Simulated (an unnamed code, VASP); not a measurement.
**Ag: VASP beside the unnamed code**

```
CELL_PARAMETERS angstrom
4.57113 0.00000 0.00000
-2.28556 3.95871 0.00000
0.00000 0.00000 2.90470
ATOMIC_POSITIONS crystal
Ag 0.33333 0.00000 0.33333
Ag 0.00000 0.33333 0.66667
Ag 0.66667 0.66667 0.00000
```

Alike in both runs: functional r2SCAN; k mesh 6 × 6 × 4; occupations gaussian, width 0.1 eV; no spin polarisation.

The unnamed code relaxed the structure, and its values are those at the end. VASP's run is a single point on that final structure, the one shown.

|  | VASP | unnamed code |
| --- | --- | --- |
| version | VASP 6.6.1 | unnamed code |
| potentials or method | VASP PAW PBE potentials, release 64 (Ag) | scalar-relativistic, plane waves, PAW |
| plane-wave cutoff (eV) | 520 | 500 |
| valence electrons in the cell | 33 | 57 |

|  | VASP | unnamed code | unnamed code less VASP |
| --- | --- | --- | --- |
| gap on the k mesh at the Fermi level (eV) | none | none | - |
| pressure (GPa) | 0.1 | 0.0 | -0.13 |

VASP's potentials were made for PBE, not for r2SCAN. A gap of «none» marks a metal or a gap that the smearing closes. VASP's potentials hold 33 valence electrons a cell and the unnamed code's 57, so a difference there can come from the potentials and not from the codes.

The k mesh is coarse, so the values compare programs but aren't converged.
